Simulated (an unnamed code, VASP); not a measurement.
# One calculation of Ta, two programs

File INCAR:

```
SYSTEM = Ta
PREC = Accurate ; ENCUT = 600
EDIFF = 1E-7 ; ISMEAR = 0
SIGMA = 0.1 ; LREAL = .False.
LASPH = .True. ; NELM = 60
ALGO = Normal ; ISIF = 3
LWAVE = .False. ; LCHARG = .False.
GGA = PE ; IBRION = 2
NSW = 90 ; EDIFFG = -0.04
```

Contents of KPOINTS:

```
regular mesh
0
Gamma
  6 6 6
  0 0 0
```

File POSCAR:

```
Ta
1.0
    2.7574346482      0.0000000000      0.0000000000
    0.0000000000      2.7574346482      0.0000000000
    0.0000000000      0.0000000000      2.8252557201
Ta
1
Direct
    0.0000000000      0.0000000000      0.0000000000
```

Input for the unnamed code:

```yaml
crystal:
  lattice:
    - [2.7574346482, 0.0, 0.0]
    - [0.0, 2.7574346482, 0.0]
    - [0.0, 0.0, 2.8252557201]
  atoms:
    - { symbol: Ta, position: [0.0, 0.0, 0.0] }
basis:
  ecutwfc: 420
kpoints:
  mp_grid: { grid: [6, 6, 6] }
hamiltonian:
  xc: pbe
scf:
  occupations: { method: gaussian, width: 0.1 }
  lower_state_search: "off"
output:
  forces: true
  stress: true
  eigenvalues: true
relax:
  adjacent_minimum: "off"
  f_tol: 0.04
  max_steps: 70
  cell: { stress_tol: 0.4 }
```

Alike in both runs: task relaxation of cell and atoms; functional PBE; k mesh 6 × 6 × 6; occupations gaussian, width 0.1 eV; no spin polarisation.

```csv
,VASP,unnamed code
version,VASP 6.6.1,unnamed code
potentials or method,"VASP PAW PBE potentials, release 64 (Ta_pv)","scalar-relativistic, plane waves, PAW"
plane-wave cutoff (eV),600,420
valence electrons in the cell,11,13
```

VASP gave:

```
gap on the k mesh at the Fermi level, each at its own relaxed structure (eV)  : none
relaxed volume (Å³/atom)                                                      : 20.89
relaxed length of the cell vector where the two differ most in proportion (Å) : 2.753
```

Question: Estimate the unnamed code's values.

Answer: gap on the k mesh at the Fermi level, each at its own relaxed structure (eV): none; relaxed volume (Å³/atom): 20.86; relaxed length of the cell vector where the two differ most in proportion (Å): 2.750.

A gap of «none» marks a metal or a gap that the smearing closes. VASP's potentials hold 11 valence electrons a cell and the unnamed code's 13, so a difference there can come from the potentials and not from the codes.

The k mesh is coarse, so the values compare programs but aren't converged. Neither program's run includes spin-orbit coupling.
